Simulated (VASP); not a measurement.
# SrNb (I4_1/amd) in VASP: further runs

The runs below take SrNb through single point, relaxation of cell and atoms, with PBE.

All numbers are computed with VASP 6.6.1; they aren't measurements. Logs are shortened: lines on timing, memory, paths and dates and some standing lists are left out, and cuts for length are marked.

### 1 The cell of the first run

It takes space group I4_1/amd (No. 141, tetragonal). Conventional cell: a = 5.394 Å, b = 5.394 Å, c = 7.259 Å, α = 90.00°, β = 90.00°, γ = 90.00°. Within 4.3 Å of Sr (site symmetry -4m2) lie 4 Sr at 3.25 Å and 10 Nb at 3.25 to 3.81 Å. Nb (site symmetry -4m2) has 10 Sr at 3.25 to 3.81 Å and 4 Nb at 3.25 Å within 4.3 Å.

The cell was generated, and may not be a known phase.

### 2 Single point, PBE

Contents of INCAR:

```
SYSTEM = SrNb
  ALGO = Normal
  EDIFF = 1E-7
  ENCUT = 520
  GGA = PE
  ISIF = 2
  ISMEAR = 0
  LASPH = .TRUE.
  LCHARG = .FALSE.
  LREAL = .FALSE.
  LWAVE = .FALSE.
  NBANDS = 31
  NELM = 80
  PREC = Accurate
  SIGMA = 0.2
```

Contents of KPOINTS:

```
k-points
0
G
  5 5 5
  0 0 0
```

Contents of POSCAR:

```
SrNb
1.0
   -2.6967815388      2.6967815388      3.6294944947
    2.6967815388     -2.6967815388      3.6294944947
    2.6967815388      2.6967815388     -3.6294944947
Sr Nb
2 2
Direct
    0.2500000000      0.7500000000      0.5000000000
    0.5000000000      0.5000000000      0.0000000000
    0.7500000000      0.2500000000      0.5000000000
    0.0000000000      0.0000000000      0.0000000000
```

Potentials or basis: VASP PAW PBE potentials, release 64 (Sr_sv, Nb_sv).

Launch:

```sh
cat potpaw_PBE.64/Sr_sv/POTCAR potpaw_PBE.64/Nb_sv/POTCAR > POTCAR
mpirun -np 1 vasp_std > vasp.out
```

OUTCAR:

```text
SYSTEM = SrNb
   EDIFF = 1E-7
   ENCUT = 520
   GGA = PE
   ISIF = 2
   ISMEAR = 0
   LASPH = .TRUE.
   LREAL = .FALSE.
   NELM = 80
   PREC = Accurate

 ion  position               nearest neighbor table
   1  0.250  0.750  0.500-   4 3.25   2 3.25   2 3.25   4 3.25   2 3.25   4 3.25   4 3.25   2 3.25
                             3 3.63   3 3.63   3 3.81   3 3.81   3 3.81   3 3.81
   2  0.500  0.500  0.000-   1 3.25   3 3.25   1 3.25   3 3.25   1 3.25   3 3.25   1 3.25   3 3.25
                             4 3.63   4 3.63   4 3.81   4 3.81   4 3.81   4 3.81
   3  0.750  0.250  0.500-   2 3.25   2 3.25   2 3.25   2 3.25   1 3.63   1 3.63   1 3.81   1 3.81
                             1 3.81   1 3.81
   4  0.000  0.000  0.000-   1 3.25   1 3.25   1 3.25   1 3.25   2 3.63   2 3.63   2 3.81   2 3.81
                             2 3.81   2 3.81

  LATTYP: Found a body centered tetragonal cell.
 ALAT       =     5.3935630776
 C/A-ratio  =     1.3458615177

  Lattice vectors:

 A1 = (  -2.6967815388,   2.6967815388,   3.6294944947)
 A2 = (   2.6967815388,  -2.6967815388,   3.6294944947)
 A3 = (   2.6967815388,   2.6967815388,  -3.6294944947)

Analysis of symmetry for initial positions (statically):
=====================================================================
 Subroutine PRICEL returns:
 Original cell was already a primitive cell.

 Routine SETGRP: Setting up the symmetry group for a
 body centered tetragonal supercell.

 Subroutine GETGRP returns: Found 16 space group operations
 (whereof  8 operations were pure point group operations)
 out of a pool of 16 trial point group operations.

The static configuration has the point symmetry D_2d.
 The point group associated with its full space group is D_4h.

Analysis of symmetry for dynamics (positions and initial velocities):
=====================================================================
 Subroutine PRICEL returns:
 Original cell was already a primitive cell.

 Routine SETGRP: Setting up the symmetry group for a
 body centered tetragonal supercell.

 Subroutine GETGRP returns: Found 16 space group operations
 (whereof  8 operations were pure point group operations)
 out of a pool of 16 trial point group operations.

The dynamic configuration has the point symmetry D_2d.
 The point group associated with its full space group is D_4h.

 Subroutine INISYM returns: Found 16 space group operations
 (whereof  8 operations are pure point group operations),
 and found     1 'primitive' translations

----------------------------------------------------------------------------------------

                                     Primitive cell

  volume of cell :     105.5839

  direct lattice vectors                    reciprocal lattice vectors
    -2.696781539  2.696781539  3.629494495     0.000000000  0.185406194  0.137760231
     2.696781539 -2.696781539  3.629494495     0.185406194  0.000000000  0.137760231
     2.696781539  2.696781539 -3.629494495     0.185406194  0.185406194  0.000000000

  length of vectors
     5.264835384  5.264835384  5.264835384     0.230983415  0.230983415  0.262203953

  position of ions in fractional coordinates (direct lattice)
     0.250000000  0.750000000  0.500000000
     0.500000000  0.500000000  0.000000000
     0.750000000  0.250000000  0.500000000
     0.000000000  0.000000000  0.000000000

  ion indices of the primitive-cell ions
   primitive index   ion index
                 1           1
                 2           2
                 3           3
                 4           4

----------------------------------------------------------------------------------------

 KPOINTS: k-points

Automatic generation of k-mesh.
 Grid dimensions read from file:
 generate k-points for:    5    5    5

 Generating k-lattice:

  Cartesian coordinates                     Fractional coordinates (reciprocal lattice)
     0.000000000  0.037081239  0.027552046     0.200000000  0.000000000  0.000000000
     0.037081239  0.000000000  0.027552046     0.000000000  0.200000000  0.000000000
     0.037081239  0.037081239  0.000000000     0.000000000  0.000000000  0.200000000

  Length of vectors
     0.046196683  0.046196683  0.052440791

  Shift w.r.t. Gamma in fractional coordinates (k-lattice)
     0.000000000  0.000000000  0.000000000

 Subroutine IBZKPT returns following result:
 ===========================================

 Found     18 irreducible k-points:

 Following reciprocal coordinates:
            Coordinates               Weight
  0.000000  0.000000  0.000000      1.000000
  0.200000  0.000000  0.000000      8.000000
  0.400000  0.000000  0.000000      8.000000
  0.200000  0.200000  0.000000      8.000000
  0.400000  0.200000  0.000000     16.000000
 -0.400000  0.200000  0.000000     16.000000
[... 10 lines left out ...]
 -0.400000  0.400000  0.400000      4.000000
 -0.400000 -0.400000  0.400000      2.000000
   k-points           NKPTS =     18   k-points in BZ     NKDIM =     18   number of bands    NBANDS=     31
   number of dos      NEDOS =    301   number of ions     NIONS =      4
   total plane-waves  NPLWV =  64000
   dimension x,y,z NGX =    40 NGY =   40 NGZ =   40
   dimension x,y,z NGXF=    80 NGYF=   80 NGZF=   80
   ions per type =               2   2
   NGX,Y,Z   is equivalent  to a cutoff of  12.63, 12.63, 12.63 a.u.
   NGXF,Y,Z  is equivalent  to a cutoff of  25.26, 25.26, 25.26 a.u.
 SYSTEM =  SrNb
   PREC   = accura    normal or accurate (medium, high low for compatibility)
   ISTART =      0    job   : 0-new  1-cont  2-samecut
   ICHARG =      2    charge: 1-file 2-atom 10-const
   ISPIN  =      1    spin polarized calculation?
   LNONCOLLINEAR =      F non collinear calculations
   LSORBIT =      F    spin-orbit coupling
   LASPH  =      T    aspherical Exc in radial PAW
   ENCUT  =  520.0 eV  38.22 Ry    6.18 a.u.   9.79  9.79  9.79*2*pi/ulx,y,z
   NELM   =     80;   NELMIN=  2; NELMDL= -5     # of ELM steps
   EDIFF  = 0.1E-06   stopping-criterion for ELM
   LREAL  =      F    real-space projection
   EDIFFG = 0.1E-05   stopping-criterion for IOM
   NSW    =      0    number of steps for IOM
   IBRION =     -1    ionic relax: 0-MD 1-quasi-New 2-CG
   NFREE  =      0    steps in history (QN), initial steepest desc. (CG)
   ISIF   =      2    stress and relaxation
   ISYM   =      2    0-nonsym 1-usesym 2-fastsym
   POTIM  = 0.5000    time-step for ionic-motion
   TEBEG  =    0.0;   TEEND  =   0.0 temperature during run
   PSTRESS=    0.0 pullay stress
   NELECT =      46.0000    total number of electrons
   NUPDOWN=      -1.0000    fix difference up-down
   EMIN   =  10.00;   EMAX   =-10.00  energy-range for DOS
   EFERMI =   0.00;   METHOD = LEGACY
   ISMEAR =     0;   SIGMA  =   0.20  broadening in eV -4-tet -1-fermi 0-gaus
   EFERMI_NEDOS =   21; number of points for ismear=-14 and -15
   IALGO  =     38    algorithm
   IMIX   =      4    mixing-type and parameters
     AMIX     =   0.40;   BMIX     =  1.00
     AMIX_MAG =   1.60;   BMIX_MAG =  1.00
  volume/ion in A,a.u.               =      26.40       178.13
  Fermi-wavevector in a.u.,A,eV,Ry     =   1.241066  2.345275 20.956304  1.540245
  Thomas-Fermi vector in A             =   2.375480
   LORBIT       =      0    0 simple, 1 ext, 2 COOP (PROOUT), +10 PAW based schemes
   GGA     = PE    functional components
   LHFCALC =     F    Hartree Fock is set to
   AEXX    =    0.0000 exact exchange contribution
   IVDW    =     0    specifies the selected vdW correction
   LEPSILON=     F    determine dielectric tensor
   LRPA    =     F    only Hartree local field effects (RPA)
 non-spin polarized calculation
 Gauss-broadening in eV      SIGMA  =   0.20
  energy-cutoff  :      520.00
  volume of cell :      105.58
 maximum number of plane-waves:      2853
   NGX = 19   NGY = 19   NGZ = 19

 number of electron      45.9999998 magnetization

 Free energy of the ion-electron system (eV)
  ---------------------------------------------------
  ext. energy  EPLUGINS =         0.00000000
  ---------------------------------------------------
  free energy    TOTEN  =       -19.59052455 eV

  energy without entropy =      -19.46942348  energy(sigma->0) =      -19.52997402

 E-fermi :   5.5996     XC(G=0): -10.2643

 val. band max:        5.5713944295   @ k =   0.0000   0.0000   0.0000
 cond. band min:       5.6164632231   @ k =  -0.4000   0.4000   0.4000
 fundamental gap:      0.0450687936
 Fermi energy:         5.5995859129

 k-point     1 :       0.0000    0.0000    0.0000
  band No.  band energies     occupation
      1     -49.0042      2.00000
      2     -48.9607      2.00000
      3     -29.4994      2.00000
      4     -29.2385      2.00000
      5     -25.0946      2.00000
      6     -25.0934      2.00000
[... 23 lines left out ...]
     30       8.1399      0.00000
     31      10.5109      0.00000

 k-point     2 :       0.2000    0.0000    0.0000
  band No.  band energies     occupation
      1     -49.0011      2.00000
      2     -48.9637      2.00000
      3     -29.4826      2.00000
      4     -29.2573      2.00000
      5     -25.0998      2.00000
      6     -25.0990      2.00000
[... 23 lines left out ...]
     30       8.1463      0.00000
     31       9.4338      0.00000

 k-point     3 :       0.4000    0.0000    0.0000
  band No.  band energies     occupation
      1     -48.9947      2.00000
      2     -48.9701      2.00000
      3     -29.4466      2.00000
      4     -29.2965      2.00000
      5     -25.1081      2.00000
      6     -25.1073      2.00000
[... 23 lines left out ...]
     30       8.3316      0.00000
     31       9.4886      0.00000

 k-point     4 :       0.2000    0.2000    0.0000
  band No.  band energies     occupation
      1     -48.9966      2.00000
      2     -48.9682      2.00000
      3     -29.4573      2.00000
      4     -29.2850      2.00000
      5     -25.1117      2.00000
      6     -25.1045      2.00000
[... 431 lines left out ...]
     30       7.9682      0.00000
     31       9.7403      0.00000

 k-point    17 :      -0.4000    0.4000    0.4000
  band No.  band energies     occupation
      1     -48.9845      2.00000
      2     -48.9803      2.00000
      3     -29.3850      2.00000
      4     -29.3596      2.00000
      5     -25.1228      2.00000
      6     -25.1212      2.00000
[... 23 lines left out ...]
     30       7.7329      0.00000
     31       9.1688      0.00000

 k-point    18 :      -0.4000   -0.4000    0.4000
  band No.  band energies     occupation
      1     -48.9891      2.00000
      2     -48.9757      2.00000
      3     -29.4129      2.00000
      4     -29.3311      2.00000
      5     -25.1216      2.00000
      6     -25.1216      2.00000
[... 23 lines left out ...]
     30       7.8935      0.00000
     31       8.9483      0.00000

------------------------ aborting loop because EDIFF is reached ----------------------------------------

  FORCE on cell =-STRESS in cart. coord.  units (eV):
  Direction    XX          YY          ZZ          XY          YZ          ZX
  --------------------------------------------------------------------------------------
  -------------------------------------------------------------------------------------
  Total       -0.2184647     -0.2184647      0.3727687      0.0000000      0.0000000      0.0000000
  in kB       -3.3150819     -3.3150819      5.6565597      0.0000000      0.0000000      0.0000000
  external PRESSURE =      -0.3245347 kB  Pullay stress =       0.0000000 kB

 VOLUME and BASIS-vectors are now :
 -----------------------------------------------------------------------------
  energy-cutoff  :      520.00
  volume of cell :      105.58
      direct lattice vectors                 reciprocal lattice vectors
    -2.696781539  2.696781539  3.629494495     0.000000000  0.185406194  0.137760231
     2.696781539 -2.696781539  3.629494495     0.185406194  0.000000000  0.137760231
     2.696781539  2.696781539 -3.629494495     0.185406194  0.185406194  0.000000000

 POSITION                                       TOTAL-FORCE (eV/Angst)
 -----------------------------------------------------------------------------------
      2.69678      0.00000      1.81475        -0.000000      0.000000     -0.000000
      0.00000      0.00000      3.62949        -0.000000      0.000000     -0.000000
      0.00000      2.69678      1.81475         0.000000     -0.000000     -0.000000
      0.00000      0.00000      0.00000        -0.000000     -0.000000      0.000000
 -----------------------------------------------------------------------------------
    total drift:                               -0.000000     -0.000000      0.000000

  FREE ENERGIE OF THE ION-ELECTRON SYSTEM (eV)
  ---------------------------------------------------
  free  energy   TOTEN  =       -19.5905245543 eV

  energy  without entropy=      -19.4694234836  energy(sigma->0) =      -19.52997402
```

It took 85 s on 1 thread of Intel Xeon Platinum 8259CL at 2.50GHz (Skylake/Cascade Lake), shared host; peak memory 0.26 GiB.

What came out:

```yaml
Free_energy: -19.5905 eV
Pressure: 0.0 GPa
Band_gap_on_the_k_mesh: zero (bands 23 and 24 overlap by 0.05 eV)
```

[end of part 1 of 2]

The gap in the log of VASP goes by the Fermi energy; the results here count the filled bands.